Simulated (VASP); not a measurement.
Set up this calculation in VASP 6.6.1, as the native input.

```yaml
Task: single point
Functional: PBEsol
Dispersion: D3(BJ)
Potentials_or_basis: VASP PAW PBE potentials, release 64 (O, Cd, Mg)
Cutoff: 600 eV
k_mesh: 1 × 1 × 1, shifted
Occupations: fermi-dirac, width 0.05 eV
Spin: no spin polarisation
Dipole_correction: no
Further_INCAR_settings: ALGO = Normal; EDIFF = 1e-06; NBANDS = 81; ISYM = 0
```

The structure of MgCd7O8 lies in POSCAR:

```
MgCd7O8
1.0
    0.0000000000      4.6334330000      4.6334330000
    4.6334330000      0.0000000000      4.6334330000
    4.6334330000      4.6334330000      0.0000000000
O Cd Mg
8 7 1
Direct
    0.7419050000      0.2488800000      0.2483660000
    0.2256180000      0.7505620000      0.7709570000
    0.2406350000      0.7443490000      0.2570790000
    0.7447320000      0.2589930000      0.7476000000
    0.2607460000      0.2446070000      0.7595200000
    0.7602160000      0.7350990000      0.2570960000
    0.2499550000      0.2469500000      0.2497390000
    0.7509460000      0.7417700000      0.7588180000
    0.9961290000      0.9965540000      0.0058890000
    0.4987470000      0.4965280000      0.5071250000
    0.5192010000      0.4835880000      0.9937940000
    0.0004230000      0.4969380000      0.9969500000
    0.5106540000      0.0125370000      0.4915230000
    0.5011630000      0.0076740000      0.0013340000
    0.9883980000      0.5035980000      0.4984680000
    0.9972960000      0.9940290000      0.5003470000
```

One way to write it, as run:

INCAR

```
PREC     = Accurate       # precision mode
ENCUT    = 600            # plane-wave cutoff, eV
EDIFF    = 1E-6           # SCF threshold, eV
ISMEAR   = -1             # smearing method
SIGMA    = 0.05           # smearing width, eV
LREAL    = F              # projectors in reciprocal space
LASPH    = T              # aspherical terms in the spheres
NELM     = 120            # most SCF steps
ALGO     = Normal         # electronic algorithm
ISIF     = 2              # what is computed and relaxed
LWAVE    = F              # write WAVECAR
LCHARG   = F              # write CHGCAR
GGA      = PS             # functional
IVDW     = 12             # dispersion correction
NBANDS   = 81             # bands
ISYM     = 0            
GGA_COMPAT= F
```

KPOINTS

```
Automatic mesh
0
Gamma
  1 1 1
  0.25 0.25 0.25
```

Potentials or basis: VASP PAW PBE potentials, release 64 (O, Cd, Mg).

Launch:

```bash
$ cat potpaw_PBE.64/O/POTCAR potpaw_PBE.64/Cd/POTCAR potpaw_PBE.64/Mg/POTCAR > POTCAR
$ mpirun -np 1 vasp_std > vasp.out
```

It gave:

```json
{
  "Pressure": "4.3 GPa",
  "Largest force": "1.679 eV/Å",
  "Band gap on the k mesh": "1.18 eV",
  "Dispersion energy per atom": "-0.253 eV"
}
```

Caveat: the k points lie up to 0.59 Å⁻¹ apart; three body term missing; the PAW data sets were made with another functional, which shifts forces and pressure a little; a shifted mesh leaves out Γ, where band edges can lie.

Run time: 3.8 min on 1 thread of Intel Xeon 8481C, on a shared host, peak memory 0.42 GiB.
